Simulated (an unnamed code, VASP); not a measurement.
**One calculation of TiO2, two programs**

```
CELL_PARAMETERS angstrom
2.92700 0.00000 0.00000
-1.46350 2.53486 0.00000
0.00000 0.00000 32.00000
ATOMIC_POSITIONS crystal
Ti 0.00000 0.00000 0.50000
O 0.33333 0.66667 0.52897
O 0.66667 0.33333 0.47103
```

Alike in both runs: task single point; functional PBE; dispersion D3(BJ); k mesh 9 × 9 × 1; occupations gaussian, width 0.02 eV; no spin polarisation.

|  | VASP | unnamed code |
| --- | --- | --- |
| version | VASP 6.6.1 | unnamed code |
| potentials or method | VASP PAW PBE potentials, release 64 (Ti_sv, O), cutoff 520 eV | scalar-relativistic, plane waves, PAW |
| valence electrons in the cell | 24 | 24 |

```csv
,VASP,unnamed code,unnamed code less VASP
gap on the k mesh at the Fermi level (eV),2.93,2.96,+0.027
least direct gap on the mesh (eV),3.08,3.09,+0.018
rms of the force components (eV/Å),0.683,0.653,-0.0302
```

Atom by atom the forces differ by 0.030 eV/Å (rms over components). The unnamed code's warnings: xc potential rough in thin density.

Run times:

|  | VASP | unnamed code |
| --- | --- | --- |
| wall time | not given | 3.1 s |
| run on | 1 core | 1 thread |
| processor | Intel Xeon 6975P-C (Granite Rapids) | Intel Xeon 6975P-C (Granite Rapids) |
| launch command | `mpirun -np 1 vasp_std > vasp.out` | `dft run input.yaml --threads 1 --pin off --max-ram 3072MiB --backend cpu --events-out ev --progress --plain --runs-dir out` |

Each run was timed once on a shared host, so it is rough. A run may also have computed things that aren't shown. The unnamed code was a development build.
